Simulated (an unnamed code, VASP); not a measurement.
## BAs in VASP and in the unnamed code

The input POSCAR:

```
BAs
1.0
    2.1275493300      0.0000000000      0.0000000000
    0.0000000000      3.1740629400      0.0000000000
    0.0000000000      0.0000000000      4.9509801800
B As
1 1
Direct
    0.0000000000      0.5000000000      0.0000000000
    0.5000000000      0.5000000000      0.5000000000
```

File INCAR.step1:

```
SYSTEM = BAs
ALGO = Normal ; EDIFF = 1E-5
ENCUT = 600 ; GGA = PE
ISMEAR = -1 ; LASPH = .TRUE.
LCHARG = .FALSE. ; LREAL = .FALSE.
LWAVE = .TRUE. ; NBANDS = 11
NELM = 100 ; PREC = Accurate
SIGMA = 0.05
```

File INCAR.step2:

```
SYSTEM = BAs
AEXX = 0.25 ; ALGO = Normal
EDIFF = 1E-6 ; EDIFFG = -0.01
ENCUT = 600 ; GGA = PE
HFSCREEN = 0.3 ; IBRION = 2
ISIF = 3 ; ISMEAR = -1
ISTART = 1 ; LASPH = .TRUE.
LCHARG = .FALSE. ; LHFCALC = .TRUE.
LREAL = .FALSE. ; LWAVE = .FALSE.
NELM = 100 ; NSW = 60
PREC = Accurate ; PRECFOCK = Normal
SIGMA = 0.05
```

File KPOINTS:

```
k-points
0
G
  6 4 3
  0 0 0
```

File input:

```
crystal:
  lattice:
    - [2.12754933, 0.0, 0.0]
    - [0.0, 3.17406294, 0.0]
    - [0.0, 0.0, 4.95098018]
  atoms:
    - { symbol: B, position: [0.0, 0.5, 0.0] }
    - { symbol: As, position: [0.5, 0.5, 0.5] }
hamiltonian:
  xc: { exchange: pbe, correlation: pbe, exx: { coeff: 0.25, omega: 0.3 } }
  pseudopotentials: { kind: paw }
kpoints:
  mp_grid: { grid: [6, 4, 3] }
scf:
  occupations: { method: fermi_dirac, width: 0.05 }
output:
  forces: true
  stress: true
  eigenvalues: true
relax:
  f_tol: 0.01
  max_steps: 40
  cell: { stress_tol: 0.05 }
```

Alike in both runs: task relaxation of cell and atoms; functional PBE-based screened hybrid with a share of 0.25 of exact exchange and HFSCREEN = 0.3; k mesh 6 × 4 × 3; occupations fermi-dirac, width 0.05 eV; no spin polarisation.

|  | VASP | unnamed code |
| --- | --- | --- |
| version | VASP 6.6.1 | unnamed code |
| potentials or method | VASP PAW PBE potentials, release 64 (B, As) | unnamed-code PAW |
| plane-wave cutoff (eV) | 600 | 420 |
| valence electrons in the cell | 8 | 18 |

```csv
,VASP,unnamed code,unnamed code less VASP
"gap on the k mesh at the Fermi level, each at its own relaxed structure (eV)",none,none,-
relaxed volume (Å³/atom),12.54,12.57,+0.027
relaxed length of the cell vector where the two differ most in proportion (Å),2.648,2.651,+0.0033
```

VASP's potentials were made for PBE, not for PBE-based screened hybrid. A gap of «none» marks a metal or a gap that the smearing closes. VASP's potentials hold 8 valence electrons a cell and the unnamed code's 18, so a difference there can come from the potentials and not from the codes.

The k mesh is coarse, so the values compare programs but aren't converged. Noted on VASP's run: the volume moved by over 15 %. Noted on the unnamed code's run: the volume moved by over 15 %; the plane-wave basis is chosen anew once the cell has moved, so the energies of steps on either side of that aren't comparable.

How long it took:

- unnamed code: 228 s of wall time on 1 NVIDIA H100 GPU, with 2 threads of an AMD EPYC 7R13 (Zen 3).

Each time is that of a single run on a shared host, so it is rough. The unnamed code's time covers its whole relaxation, of 33 steps. The unnamed code was a development build. These times show the scale of the cost.
